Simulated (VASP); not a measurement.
Wanted: the native input for a VASP 6.6.1 run.

```yaml
Task: single point
Functional: LDA
Potentials_or_basis: VASP PAW LDA potentials, release 64 (S, Mo_sv)
Cutoff: 400 eV
k_mesh: 12 × 12 × 1
Occupations: gaussian, width 0.03 eV
Spin: no spin polarisation
Dipole_correction: yes
Further_INCAR_settings: ALGO = Normal; EDIFF = 1e-06; NBANDS = 20; NELMDL = -8
```

The structure of MoS2 lies in POSCAR:

```
MoS2
1.0
    3.1200732314      0.0000000000      0.0000000000
   -1.5600366157      2.7020626801      0.0000000000
    0.0000000000      0.0000000000     30.0399999981
S Mo
2 1
Direct
    0.6666666667      0.3333333333      0.2332572960
    0.6666666667      0.3333333333      0.3366494950
    0.3333333333      0.6666666667      0.2849533955
```

One way to write it, as run:

INCAR

```
SYSTEM = MoS2
PREC = Accurate
ENCUT = 400
EDIFF = 1E-6
ISMEAR = 0
SIGMA = 0.03
LREAL = .FALSE.
LASPH = .TRUE.
NELM = 120
ALGO = Normal
ISIF = 2
LWAVE = .FALSE.
LCHARG = .TRUE.
LDIPOL = .TRUE.
IDIPOL = 3
DIPOL = 0.5 0.5 0.285
LELF = .TRUE.
LVHAR = .TRUE.
LVACPOTAV = .TRUE.
NBANDS = 20
GGA_COMPAT = .FALSE.
NELMDL = -8
```

KPOINTS

```
regular mesh
0
G
  12 12 1
  0 0 0
```

Potentials or basis: VASP PAW LDA potentials, release 64 (S, Mo_sv).

The run is started by

```console
$ cat potpaw_LDA.64/S/POTCAR potpaw_LDA.64/Mo_sv/POTCAR > POTCAR
$ mpirun -np 1 vasp_std > vasp.out
```

Results of the run:

| Item | Value |
| --- | --- |
| Largest force | 0.014 eV/Å |
| Band gap on the k mesh | 1.87 eV |

It took 72 s on 1 thread of Intel Xeon 8481C (shared host), peak memory 0.25 GiB.
